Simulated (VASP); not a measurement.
A run of VASP 6.6.1 is set up as follows.

The input POSCAR:

```
AlGaN2
1.0
    3.1385264252      0.0000000000      0.0000000000
    0.0000000000      3.1385264252      0.0000000000
    0.0000000000      0.0000000000      4.4223567397
Al Ga N
1 1 2
Direct
    0.5000000000      0.5000000000      0.5000000000
    0.0000000000      0.0000000000      0.0000000000
    0.4594461848     -0.0405538152      0.7390831718
    0.0000000000      0.5000000000      0.2609168282
```

The input INCAR.step1:

```
SYSTEM = AlGaN2
ALGO     = Normal         ! electronic algorithm
EDIFF    = 1E-5           ! SCF threshold, eV
ENCUT    = 660            ! plane-wave cutoff, eV
GGA      = PE             ! functional
GGA_COMPAT= .False.      
ISMEAR   = 0              ! smearing method
LASPH    = .True.         ! aspherical terms in the spheres
LCHARG   = .False.        ! write CHGCAR
LREAL    = .False.        ! projectors in reciprocal space
LWAVE    = .True.         ! write WAVECAR
NBANDS   = 21             ! bands
NELM     = 120            ! most SCF steps
PREC     = Accurate       ! precision mode
SIGMA    = 0.05           ! smearing width, eV
```

The input INCAR.step2:

```
SYSTEM = AlGaN2
ALGO     = Normal         ! electronic algorithm
EDIFF    = 1E-6           ! SCF threshold, eV
ENCUT    = 660            ! plane-wave cutoff, eV
GGA_COMPAT= .False.      
ISIF     = 2              ! what is computed and relaxed
ISMEAR   = 0              ! smearing method
ISTART   = 1            
LASPH    = .True.         ! aspherical terms in the spheres
LCHARG   = .True.         ! write CHGCAR
LELF     = .True.         ! ELF
LMIXTAU  = .True.       
LREAL    = .False.        ! projectors in reciprocal space
LVHAR    = .True.       
LWAVE    = .False.        ! write WAVECAR
METAGGA  = R2SCAN         ! meta-GGA
NBANDS   = 21             ! bands
NELM     = 120            ! most SCF steps
PREC     = Accurate       ! precision mode
SIGMA    = 0.05           ! smearing width, eV
```

File KPOINTS:

```
k-points
0
Gamma
  8 8 6
  0 0 0
```

Potentials or basis: VASP PAW PBE potentials, release 64 (Al, Ga_d, N).

Launch:

```bash
$ cat potpaw_PBE.64/Al/POTCAR potpaw_PBE.64/Ga_d/POTCAR potpaw_PBE.64/N/POTCAR > POTCAR
$ cp INCAR.step1 INCAR
$ mpirun -np 1 vasp_std > vasp.out
$ cp INCAR.step2 INCAR
$ mpirun -np 1 vasp_std > vasp.out
```

(1) Predict the pressure.

(2) Predict the band gap on the k mesh.

Answers

(1) 2.4 GPa.

(2) 3.21 eV.

Caveat: the cell differs from its parent crystal (atom 3 (N) moved -0.180 Å along Cartesian [1 1 0]); the PAW data sets were made with another functional, which shifts forces and pressure a little.

Run time: the r2SCAN single point behind this (4 atoms in its input) took 12 min on one MPI rank of virtual AMD Turin. The host was shared with other jobs, which can slow a run.
